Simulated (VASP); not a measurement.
# Bi (P6_3/mmc) in VASP: further runs

Bi is run at these levels: PBE; tasks: electric field gradients.

Everything below comes from runs of VASP 6.6.1. Logs are shortened: lines on timing, memory, paths and dates and some standing lists are left out, and cuts for length are marked.

## (1) The cell of the first run

It takes space group P6_3/mmc (No. 194, hexagonal). The conventional cell has a = 4.599 Å, b = 4.599 Å, c = 11.985 Å, α = 90.00°, β = 90.00°, γ = 120.00°.

This isn't the form of Bi at room conditions, which is rhombohedral.

## (2) Electric field gradients, PBE (109.75 Å³/atom)

INCAR reads:

```
SYSTEM = Bi
PREC = Accurate
ENCUT = 520
EDIFF = 1E-8
ISMEAR = -1
SIGMA = 0.03
LREAL = .FALSE.
LASPH = .TRUE.
NELM = 100
ALGO = Normal
ISIF = 2
LWAVE = .FALSE.
LCHARG = .FALSE.
GGA = PE
LEFG = .TRUE.
NBANDS = 22
```

KPOINTS reads:

```
Automatic mesh
0
G
  9 9 3
  0 0 0
```

POSCAR reads:

```
Bi
1.0
    4.5987308376      0.0000000000      0.0000000000
   -2.2993654188      3.9826177306      0.0000000000
    0.0000000000      0.0000000000     11.9846625878
Bi
2
Direct
    0.3333333333      0.6666666667      0.2500000000
    0.6666666667      0.3333333333      0.7500000000
```

Potentials or basis: VASP PAW PBE potentials, release 64 (Bi_d).

On the command line:

```console
$ cat potpaw_PBE.64/Bi_d/POTCAR > POTCAR
$ mpirun -np 1 vasp_std > vasp.out
```

OUTCAR:

```text
SYSTEM = Bi
   PREC = Accurate
   ENCUT = 520
   EDIFF = 1E-8
   ISMEAR = -1
   LREAL = .FALSE.
   LASPH = .TRUE.
   NELM = 100
   ISIF = 2
   GGA = PE

 ion  position               nearest neighbor table
   1  0.333  0.667  0.250-
   2  0.667  0.333  0.750-

  LATTYP: Found a hexagonal cell.
 ALAT       =     4.5987308376
 C/A-ratio  =     2.6060804624

  Lattice vectors:

 A1 = (   4.5987308376,   0.0000000000,   0.0000000000)
 A2 = (  -2.2993654188,   3.9826177306,   0.0000000000)
 A3 = (   0.0000000000,   0.0000000000,  11.9846625878)

Analysis of symmetry for initial positions (statically):
=====================================================================
 Subroutine PRICEL returns:
 Original cell was already a primitive cell.

 Routine SETGRP: Setting up the symmetry group for a
 hexagonal supercell.

 Subroutine GETGRP returns: Found 24 space group operations
 (whereof 12 operations were pure point group operations)
 out of a pool of 24 trial point group operations.

The static configuration has the point symmetry D_3d.
 The point group associated with its full space group is D_6h.

Analysis of symmetry for dynamics (positions and initial velocities):
=====================================================================
 Subroutine PRICEL returns:
 Original cell was already a primitive cell.

 Routine SETGRP: Setting up the symmetry group for a
 hexagonal supercell.

 Subroutine GETGRP returns: Found 24 space group operations
 (whereof 12 operations were pure point group operations)
 out of a pool of 24 trial point group operations.

The dynamic configuration has the point symmetry D_3d.
 The point group associated with its full space group is D_6h.

 Subroutine INISYM returns: Found 24 space group operations
 (whereof 12 operations are pure point group operations),
 and found     1 'primitive' translations

----------------------------------------------------------------------------------------

                                     Primitive cell

  volume of cell :     219.4989

  direct lattice vectors                    reciprocal lattice vectors
     4.598730838  0.000000000  0.000000000     0.217451300  0.125545567  0.000000000
    -2.299365419  3.982617731  0.000000000     0.000000000  0.251091133  0.000000000
     0.000000000  0.000000000 11.984662588     0.000000000  0.000000000  0.083439979

  length of vectors
     4.598730838  4.598730838 11.984662588     0.251091133  0.251091133  0.083439979

  position of ions in fractional coordinates (direct lattice)
     0.333333333  0.666666667  0.250000000
     0.666666667  0.333333333  0.750000000

  ion indices of the primitive-cell ions
   primitive index   ion index
                 1           1
                 2           2

----------------------------------------------------------------------------------------

 KPOINTS: Automatic mesh

Automatic generation of k-mesh.
 Grid dimensions read from file:
 generate k-points for:    9    9    3

 Generating k-lattice:

  Cartesian coordinates                     Fractional coordinates (reciprocal lattice)
     0.024161256  0.013949507  0.000000000     0.111111111 -0.000000000  0.000000000
     0.000000000  0.027899015  0.000000000     0.000000000  0.111111111  0.000000000
     0.000000000  0.000000000  0.027813326     0.000000000  0.000000000  0.333333333

  Length of vectors
     0.027899015  0.027899015  0.027813326

  Shift w.r.t. Gamma in fractional coordinates (k-lattice)
     0.000000000  0.000000000  0.000000000

 Subroutine IBZKPT returns following result:
 ===========================================

 Found     24 irreducible k-points:

 Following reciprocal coordinates:
            Coordinates               Weight
  0.000000  0.000000  0.000000      1.000000
  0.111111  0.000000  0.000000      6.000000
  0.222222  0.000000  0.000000      6.000000
  0.333333  0.000000  0.000000      6.000000
  0.444444  0.000000  0.000000      6.000000
  0.111111  0.111111  0.000000      6.000000
[... 16 lines left out ...]
  0.333333  0.222222  0.333333     24.000000
  0.333333  0.333333  0.333333      4.000000
   k-points           NKPTS =     24   k-points in BZ     NKDIM =     24   number of bands    NBANDS=     22
   number of dos      NEDOS =    301   number of ions     NIONS =      2
   total plane-waves  NPLWV = 116640
   dimension x,y,z NGX =    36 NGY =   36 NGZ =   90
   dimension x,y,z NGXF=    72 NGYF=   72 NGZF=  180
   ions per type =               2
   NGX,Y,Z   is equivalent  to a cutoff of  13.01, 13.01, 12.48 a.u.
   NGXF,Y,Z  is equivalent  to a cutoff of  26.03, 26.03, 24.97 a.u.
 SYSTEM =  Bi
   PREC   = accura    normal or accurate (medium, high low for compatibility)
   ISTART =      0    job   : 0-new  1-cont  2-samecut
   ICHARG =      2    charge: 1-file 2-atom 10-const
   ISPIN  =      1    spin polarized calculation?
   LNONCOLLINEAR =      F non collinear calculations
   LSORBIT =      F    spin-orbit coupling
   LASPH  =      T    aspherical Exc in radial PAW
   ENCUT  =  520.0 eV  38.22 Ry    6.18 a.u.   8.55  8.55 22.28*2*pi/ulx,y,z
   NELM   =    100;   NELMIN=  2; NELMDL= -5     # of ELM steps
   EDIFF  = 0.1E-07   stopping-criterion for ELM
   LREAL  =      F    real-space projection
   EDIFFG = 0.1E-06   stopping-criterion for IOM
   NSW    =      0    number of steps for IOM
   IBRION =     -1    ionic relax: 0-MD 1-quasi-New 2-CG
   NFREE  =      0    steps in history (QN), initial steepest desc. (CG)
   ISIF   =      2    stress and relaxation
   ISYM   =      2    0-nonsym 1-usesym 2-fastsym
   POTIM  = 0.5000    time-step for ionic-motion
   TEBEG  =    0.0;   TEEND  =   0.0 temperature during run
   PSTRESS=    0.0 pullay stress
   NELECT =      30.0000    total number of electrons
   NUPDOWN=      -1.0000    fix difference up-down
   EMIN   =  10.00;   EMAX   =-10.00  energy-range for DOS
   EFERMI =   0.00;   METHOD = LEGACY
   ISMEAR =    -1;   SIGMA  =   0.03  broadening in eV -4-tet -1-fermi 0-gaus
   EFERMI_NEDOS =   21; number of points for ismear=-14 and -15
   IALGO  =     38    algorithm
   IMIX   =      4    mixing-type and parameters
     AMIX     =   0.40;   BMIX     =  1.00
     AMIX_MAG =   1.60;   BMIX_MAG =  1.00
  volume/ion in A,a.u.               =     109.75       740.63
  Fermi-wavevector in a.u.,A,eV,Ry     =   0.843279  1.593566  9.675360  0.711119
  Thomas-Fermi vector in A             =   1.958121
   LORBIT       =      0    0 simple, 1 ext, 2 COOP (PROOUT), +10 PAW based schemes
   GGA     = PE    functional components
   LHFCALC =     F    Hartree Fock is set to
   AEXX    =    0.0000 exact exchange contribution
   IVDW    =     0    specifies the selected vdW correction
   LEPSILON=     F    determine dielectric tensor
   LRPA    =     F    only Hartree local field effects (RPA)
 non-spin polarized calculation
  energy-cutoff  :      520.00
  volume of cell :      219.50
 maximum number of plane-waves:      5960
 NGX is ok and might be reduce to    36

 number of electron      30.0000001 magnetization

 Free energy of the ion-electron system (eV)
  ---------------------------------------------------
  ext. energy  EPLUGINS =         0.00000000
  ---------------------------------------------------
  free energy    TOTEN  =        -3.05463514 eV

  energy without entropy =       -3.03081283  energy(sigma->0) =       -3.04272399

 E-fermi :  -1.1943     XC(G=0):  -5.1954

 val. band max:       -1.1949968333   @ k =   0.3333   0.0000   0.3333
 cond. band min:      -1.1929467575   @ k =   0.3333   0.1111   0.3333
 fundamental gap:      0.0020500758
 Fermi energy:        -1.1943182999

 k-point     1 :       0.0000    0.0000    0.0000
  band No.  band energies     occupation
      1     -24.0135      2.00000
      2     -24.0135      2.00000
      3     -24.0102      2.00000
      4     -24.0102      2.00000
      5     -24.0102      2.00000
      6     -24.0102      2.00000
[... 14 lines left out ...]
     21       4.4403      0.00000
     22       4.6028      0.00000

 k-point     2 :       0.1111    0.0000    0.0000
  band No.  band energies     occupation
      1     -24.0131      2.00000
      2     -24.0131      2.00000
      3     -24.0104      2.00000
      4     -24.0104      2.00000
      5     -24.0103      2.00000
      6     -24.0102      2.00000
[... 542 lines left out ...]
 k-point    24 :       0.3333    0.3333    0.3333
  band No.  band energies     occupation
      1     -24.0116      2.00000
      2     -24.0116      2.00000
      3     -24.0116      2.00000
      4     -24.0116      2.00000
      5     -24.0100      2.00000
      6     -24.0100      2.00000
[... 14 lines left out ...]
     21       4.3681      0.00000
     22       4.8751      0.00000

------------------------ aborting loop because EDIFF is reached ----------------------------------------

  FORCE on cell =-STRESS in cart. coord.  units (eV):
  Direction    XX          YY          ZZ          XY          YZ          ZX
  --------------------------------------------------------------------------------------
  -------------------------------------------------------------------------------------
  Total       -6.1290821     -6.1290821     -0.4122034      0.0000000      0.0000000      0.0000000
  in kB      -44.7376941    -44.7376941     -3.0087749      0.0000000      0.0000000      0.0000000
  external PRESSURE =     -30.8280544 kB  Pullay stress =       0.0000000 kB

 VOLUME and BASIS-vectors are now :
 -----------------------------------------------------------------------------
  energy-cutoff  :      520.00
  volume of cell :      219.50
      direct lattice vectors                 reciprocal lattice vectors
     4.598730838  0.000000000  0.000000000     0.217451300  0.125545567  0.000000000
    -2.299365419  3.982617731  0.000000000     0.000000000  0.251091133  0.000000000
     0.000000000  0.000000000 11.984662588     0.000000000  0.000000000  0.083439979

 POSITION                                       TOTAL-FORCE (eV/Angst)
 -----------------------------------------------------------------------------------
     -0.00000      2.65508      2.99617         0.000000      0.000000      0.000000
      2.29937      1.32754      8.98850        -0.000000     -0.000000      0.000000
 -----------------------------------------------------------------------------------
    total drift:                               -0.000000      0.000000      0.000000

  FREE ENERGIE OF THE ION-ELECTRON SYSTEM (eV)
  ---------------------------------------------------
  free  energy   TOTEN  =        -3.0546351436 eV

  energy  without entropy=       -3.0308128287  energy(sigma->0) =       -3.04272399

 Electric field gradients (V/A^2)
---------------------------------------------------------------------
 ion       V_xx      V_yy      V_zz      V_xy      V_xz      V_yz
---------------------------------------------------------------------
   1      70.626    70.626  -141.252    -0.000     0.000    -0.000
   2      70.626    70.626  -141.252    -0.000    -0.000     0.000
---------------------------------------------------------------------

 Electric field gradients after diagonalization (V/A^2)
 (convention: |V_zz| > |V_xx| > |V_yy|)
----------------------------------------------------------------------
 ion       V_xx      V_yy      V_zz     asymmetry (V_yy - V_xx)/ V_zz
----------------------------------------------------------------------
   1      70.626    70.626  -141.252       0.000
   2      70.626    70.626  -141.252       0.000
----------------------------------------------------------------------

           NMR quadrupolar parameters

 Cq : quadrupolar parameter    Cq=e*Q*V_zz/h
 eta: asymmetry parameters     (V_yy - V_xx)/ V_zz
 Q  : nuclear electric quadrupole moment in mb (millibarn)
----------------------------------------------------------------------
 ion       Cq(MHz)       eta       Q (mb)
----------------------------------------------------------------------
   1      -0.342       0.000       1.000
   2      -0.342       0.000       1.000
----------------------------------------------------------------------
```

Run time: 2.3 min. Hardware: 1 thread of Intel Xeon Platinum 8259CL at 2.50GHz (Skylake/Cascade Lake), shared host; peak memory 0.36 GiB.

Results:

| Item | Value |
| --- | --- |
| Free energy | -3.0546 eV |
| Pressure | -3.1 GPa |
| Band gap on the k mesh | zero (bands 15 and 16 overlap by 1.99 eV) |
| Largest electric field gradient by atom | Bi -141.3 V/Å² |

Levels at points of the mesh, in eV from the Fermi level:
```tsv
k point	band 12	band 13	band 14	band 15	band 16	band 17	band 18	band 19
(0.00, 0.00, 0.00)	-10.27	-0.78	-0.32	1.33	1.33	1.34	1.34	3.04
```

Electric field gradients, principal values (V/Å²):
| atom | least | middle | greatest (by size) |
| --- | --- | --- | --- |
| 1 Bi | 70.626 | 70.626 | -141.252 |
| 2 Bi | 70.626 | 70.626 | -141.252 |

Caveat: the cell stands under tension; without QUAD_EFG the Cq values of the log hold for a quadrupole moment of 1 mb, not for the nuclei; spin-orbit coupling is left out, which moves the levels of the heavy elements.

(Continued in part 2 of 2.)
